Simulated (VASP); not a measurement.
# SiSeS in VASP: a series of runs

The runs below take SiSeS through single point, with PBE, r2SCAN.

Program: VASP 6.6.1. These are calculated values, not measurements. Logs are shortened: lines on timing, memory, paths and dates and some standing lists are left out, and cuts for length are marked.

## Step 1: The cell of the first run

The cell holds a slab with vacuum, 3 atoms: a = 3.392 Å, b = 3.392 Å, c = 29.172 Å, α = 90.00°, β = 90.00°, γ = 120.00°.

## Step 2: Single point, PBE

Contents of INCAR:

```
SYSTEM = SiSeS
  PREC = Accurate
  ENCUT = 520
  EDIFF = 1E-6
  ISMEAR = 0
  SIGMA = 0.01
  LREAL = .False.
  LASPH = .True.
  NELM = 100
  ALGO = Normal
  ISIF = 2
  LWAVE = .False.
  LCHARG = .False.
  LDIPOL = .True.
  IDIPOL = 3
  DIPOL = 0.5 0.5 0.309
  GGA = PE
  NBANDS = 15
```

Contents of KPOINTS:

```
regular mesh
0
Gamma
  12 12 1
  0 0 0
```

Contents of POSCAR:

```
SiSeS
1.0
    3.3923942725      0.0000000000      0.0000000000
   -1.6961971362      2.9378996196      0.0000000000
    0.0000000000      0.0000000000     29.1716634352
Si S Se
1 1 1
Direct
    0.0000000000      0.0000000000      0.3102007706
    0.3333333333      0.6666666667      0.3544683640
    0.6666666667      0.3333333333      0.2608865871
```

Potentials or basis: VASP PAW PBE potentials, release 64 (Si, S, Se).

On the command line:

```sh
$ cat potpaw_PBE.64/Si/POTCAR potpaw_PBE.64/S/POTCAR potpaw_PBE.64/Se/POTCAR > POTCAR
$ mpirun -np 1 vasp_std > vasp.out
```

OUTCAR:

```text
SYSTEM = SiSeS
   PREC = Accurate
   ENCUT = 520
   EDIFF = 1E-6
   ISMEAR = 0
   LREAL = .False.
   LASPH = .True.
   NELM = 100
   ISIF = 2
   GGA = PE

 ion  position               nearest neighbor table
   1  0.000  0.000  0.310-   2 2.35   2 2.35   2 2.35   3 2.43   3 2.43   3 2.43
   2  0.333  0.667  0.354-   1 2.35   1 2.35   1 2.35
   3  0.667  0.333  0.261-   1 2.43   1 2.43   1 2.43

  LATTYP: Found a hexagonal cell.
 ALAT       =     3.3923942725
 C/A-ratio  =     8.5991370967

  Lattice vectors:

 A1 = (   3.3923942725,   0.0000000000,   0.0000000000)
 A2 = (  -1.6961971362,   2.9378996196,   0.0000000000)
 A3 = (   0.0000000000,   0.0000000000,  29.1716634352)

Analysis of symmetry for initial positions (statically):
=====================================================================
 Subroutine PRICEL returns:
 Original cell was already a primitive cell.

 Routine SETGRP: Setting up the symmetry group for a
 hexagonal supercell.

 Subroutine GETGRP returns: Found  6 space group operations
 (whereof  6 operations were pure point group operations)
 out of a pool of 24 trial point group operations.

The static configuration has the point symmetry C_3v.

Analysis of symmetry for dynamics (positions and initial velocities):
=====================================================================
 Subroutine PRICEL returns:
 Original cell was already a primitive cell.

 Routine SETGRP: Setting up the symmetry group for a
 hexagonal supercell.

 Subroutine GETGRP returns: Found  6 space group operations
 (whereof  6 operations were pure point group operations)
 out of a pool of 24 trial point group operations.

The dynamic configuration has the point symmetry C_3v.

 Subroutine INISYM returns: Found  6 space group operations
 (whereof  6 operations are pure point group operations),
 and found     1 'primitive' translations

----------------------------------------------------------------------------------------

                                     Primitive cell

  volume of cell :     290.7398

  direct lattice vectors                    reciprocal lattice vectors
     3.392394272  0.000000000  0.000000000     0.294777057  0.170189613  0.000000000
    -1.696197136  2.937899620  0.000000000     0.000000000  0.340379226  0.000000000
     0.000000000  0.000000000 29.171663435     0.000000000  0.000000000  0.034279842

[... 94 lines left out ...]
   ISMEAR =     0;   SIGMA  =   0.01  broadening in eV -4-tet -1-fermi 0-gaus
   EFERMI_NEDOS =   21; number of points for ismear=-14 and -15
   IALGO  =     38    algorithm
   IMIX   =      4    mixing-type and parameters
     AMIX     =   0.40;   BMIX     =  1.00
     AMIX_MAG =   1.60;   BMIX_MAG =  1.00
  volume/ion in A,a.u.               =      96.91       654.00
  Fermi-wavevector in a.u.,A,eV,Ry     =   0.622702  1.176735  5.275759  0.387757
  Thomas-Fermi vector in A             =   1.682650
   LORBIT       =      0    0 simple, 1 ext, 2 COOP (PROOUT), +10 PAW based schemes
   GGA     = PE    functional components
   LHFCALC =     F    Hartree Fock is set to
   AEXX    =    0.0000 exact exchange contribution
   IVDW    =     0    specifies the selected vdW correction
   LEPSILON=     F    determine dielectric tensor
   LRPA    =     F    only Hartree local field effects (RPA)
 non-spin polarized calculation
 Gauss-broadening in eV      SIGMA  =   0.01
  energy-cutoff  :      520.00
  volume of cell :      290.74
 maximum number of plane-waves:      7851
 NGX is ok and might be reduce to    28
   NGX = 13   NGY = 13   NGZ =109

 number of electron      16.0000000 magnetization

 dipolmoment           0.000000      0.000000      0.017287 electrons x Angstroem

 Free energy of the ion-electron system (eV)
  ---------------------------------------------------
  ext. energy  EPLUGINS =         0.00000000
  ---------------------------------------------------
  free energy    TOTEN  =       -14.27732314 eV

  energy without entropy =      -14.27732314  energy(sigma->0) =      -14.27732314

 E-fermi :  -3.5933     XC(G=0):  -2.3321

 val. band max:       -3.6751135797   @ k =   0.0833  -0.0000   0.0000
 cond. band min:      -2.9459124806   @ k =   0.5000  -0.0000   0.0000
 fundamental gap:      0.7292010991
 Fermi energy:        -3.5933184457

 k-point     1 :       0.0000    0.0000    0.0000
  band No.  band energies     occupation
      1     -19.0200      2.00000
      2     -16.6796      2.00000
      3      -9.5400      2.00000
      4      -5.1291      2.00000
      5      -4.8863      2.00000
      6      -4.8863      2.00000
      7      -3.7254      2.00000
      8      -3.7254      2.00000
      9      -0.9267      0.00000
     10       0.2627      0.00000
     11       0.9235      0.00000
     12       0.9235      0.00000
     13       1.5572      0.00000
     14       1.9079      0.00000
[... 311 lines left out ...]
      2     -15.8021      2.00000
      3     -12.0571      2.00000
      4      -8.8461      2.00000
      5      -8.5583      2.00000
      6      -8.2201      2.00000
      7      -5.0887      2.00000
      8      -4.8715      2.00000
      9      -1.2169      0.00000
     10       2.1542      0.00000
     11       2.3585      0.00000
     12       3.3372      0.00000
     13       4.7950      0.00000
     14       4.9526      0.00000
     15       5.4934      0.00000

------------------------ aborting loop because EDIFF is reached ----------------------------------------

 vacuum level on the upper side and lower side of the slab       (xc-potential included)         0.147        -0.161

  FORCE on cell =-STRESS in cart. coord.  units (eV):
  Direction    XX          YY          ZZ          XY          YZ          ZX
  --------------------------------------------------------------------------------------
  -------------------------------------------------------------------------------------
  Total        0.5019140      0.5019140      0.7010399      0.0000000     -0.0000000      0.0000000
  in kB        2.7658931      2.7658931      3.8632147      0.0000000     -0.0000000      0.0000000
  external PRESSURE =       3.1316670 kB  Pullay stress =       0.0000000 kB

 VOLUME and BASIS-vectors are now :
 -----------------------------------------------------------------------------
  energy-cutoff  :      520.00
  volume of cell :      290.74
      direct lattice vectors                 reciprocal lattice vectors
     3.392394272  0.000000000  0.000000000     0.294777057  0.170189613  0.000000000
    -1.696197136  2.937899620  0.000000000     0.000000000  0.340379226  0.000000000
     0.000000000  0.000000000 29.171663435     0.000000000  0.000000000  0.034279842

 POSITION                                       TOTAL-FORCE (eV/Angst)
 -----------------------------------------------------------------------------------
      0.00000      0.00000      9.04907        -0.000000      0.000000      0.109496
     -0.00000      1.95860     10.34043         0.000000      0.000000      0.202862
      1.69620      0.97930      7.61050         0.000000     -0.000000     -0.312358
 -----------------------------------------------------------------------------------
    total drift:                               -0.000000      0.000000     -0.000063

  FREE ENERGIE OF THE ION-ELECTRON SYSTEM (eV)
  ---------------------------------------------------
  free  energy   TOTEN  =       -14.2773231450 eV

  energy  without entropy=      -14.2773231450  energy(sigma->0) =      -14.27732314

 vacuum level on the upper side and lower side of the slab         2.332         2.017
```

stdout:

```text
POSCAR found type information on POSCAR SiS Se
 POSCAR found :  3 types and       3 ions
 scaLAPACK will be used
 LDA part: xc-table for (Slater+PW92), standard interpolation
 POSCAR, INCAR and KPOINTS ok, starting setup
 FFT: planning ... GRIDC
 FFT: planning ... GRID_SOFT
 FFT: planning ... GRID
 WAVECAR not read
 entering main loop
```

Run time: 4.5 min. Hardware: 1 thread of AMD EPYC 7R13, shared host; peak memory 0.43 GiB.

What came out:

```
Free energy            : -14.2773 eV
Largest force          : 0.312 eV/Å
Band gap on the k mesh : 0.73 eV (least direct gap 1.45 eV)
```

Forces in eV/Å, atoms in the order of the input:
```
Si   0.000  0.000  0.109
S    0.000  0.000  0.203
Se   0.000  0.000 -0.312
```

## Step 3: Single point, r2SCAN

POSCAR is that of step 2.

Contents of INCAR.step1:

```
SYSTEM = SiSeS
PREC = Accurate ; ENCUT = 520
ISMEAR = 0 ; SIGMA = 0.01
LREAL = .FALSE. ; LASPH = .TRUE.
NELM = 80 ; LDIPOL = .TRUE.
IDIPOL = 3 ; DIPOL = 0.5 0.5 0.309
NBANDS = 15 ; GGA = PE
ALGO = Normal ; EDIFF = 1E-4
LWAVE = .TRUE. ; LCHARG = .FALSE.
```

Contents of INCAR.step2:

```
SYSTEM = SiSeS
PREC = Accurate ; ENCUT = 520
EDIFF = 1E-6 ; ISMEAR = 0
SIGMA = 0.01 ; LREAL = .FALSE.
LASPH = .TRUE. ; NELM = 80
ALGO = Normal ; ISIF = 2
LWAVE = .FALSE. ; LCHARG = .FALSE.
LDIPOL = .TRUE. ; IDIPOL = 3
DIPOL = 0.5 0.5 0.309 ; METAGGA = R2SCAN
LMIXTAU = .TRUE. ; NBANDS = 15
ISTART = 1
```

Contents of KPOINTS:

```
regular mesh
0
G
  12 12 1
  0 0 0
```

Potentials or basis: VASP PAW PBE potentials, release 64 (Si, S, Se).

On the command line:

```sh
$ cat potpaw_PBE.64/Si/POTCAR potpaw_PBE.64/S/POTCAR potpaw_PBE.64/Se/POTCAR > POTCAR
$ cp INCAR.step1 INCAR
$ mpirun -np 1 vasp_std > vasp.out
$ cp INCAR.step2 INCAR
$ mpirun -np 1 vasp_std > vasp.out
```

Wall time 12 min (1 thread of AMD EPYC 7R13, shared host); peak memory 0.48 GiB.

It converged, with:

```yaml
Free_energy: -32.4736 eV
Largest_force: 0.025 eV/Å
Band_gap_on_the_k_mesh: 1.06 eV (least direct gap 1.81 eV)
```

Forces in eV/Å, atoms in the order of the input:
```
Si   0.000  0.000  0.025
S    0.000  0.000 -0.015
Se   0.000  0.000 -0.010
```

Levels at points of the mesh, in eV from the valence-band top:
```
           k point  band 6  band 7  band 8  band 9  band 10  band 11
(0.00, 0.00, 0.00)   -1.26   -0.05   -0.05    3.30     4.52     4.97
(0.50, 0.00, 0.00)   -2.96   -1.31   -0.74    1.06     4.93     5.58
```

Caveat: the PAW data sets were made with another functional, which shifts forces and pressure a little.
